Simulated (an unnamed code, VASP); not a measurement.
**One calculation of Hf, two programs**

```
CELL_PARAMETERS angstrom
0.00000 2.23527 2.23527
2.23527 0.00000 2.23527
2.23527 2.23527 0.00000
ATOMIC_POSITIONS crystal
Hf 0.00000 0.00000 0.00000
```

Alike in both runs: task relaxation of cell and atoms; functional LDA; k mesh 12 × 12 × 12; occupations gaussian, width 0.1 eV; no spin polarisation.

|  | VASP | unnamed code |
| --- | --- | --- |
| version | VASP 6.6.1 | unnamed code |
| potentials or method | VASP PAW LDA potentials, release 64 (Hf_pv) | scalar-relativistic, plane waves, PAW |
| plane-wave cutoff (eV) | 500 | 420 |
| valence electrons in the cell | 10 | 26 |

|  | VASP | unnamed code | unnamed code less VASP |
| --- | --- | --- | --- |
| gap on the k mesh at the Fermi level, each at its own relaxed structure (eV) | none | none | - |
| relaxed volume (Å³/atom) | 20.65 | 20.65 | +0.002 |
| relaxed length of the cell vector where the two differ most in proportion (Å) | 3.079 | 3.079 | +0.0001 |

The unnamed code warns that its potentials were made for another functional, while VASP's fit it. LDA's correlation is that of Perdew and Zunger in VASP and of Perdew and Wang (1992) in the unnamed code. A gap of «none» marks a metal or a gap that the smearing closes. VASP's potentials hold 10 valence electrons a cell and the unnamed code's 26, so a difference there can come from the potentials and not from the codes.

Spin-orbit coupling is off throughout.

Cost of the runs:

- unnamed code: 5 s of wall time on 2 threads of an Intel Xeon at 2.3 GHz, started by `dft run input.yaml --threads 2 --pin off --max-ram 6144MiB --backend cpu --events-out ev --progress --plain --runs-dir out`.

Each time is that of a single run on a shared host, so it is rough. The unnamed code's time covers its whole relaxation, of 6 steps. The unnamed code was a development build. These times show the scale of the cost.
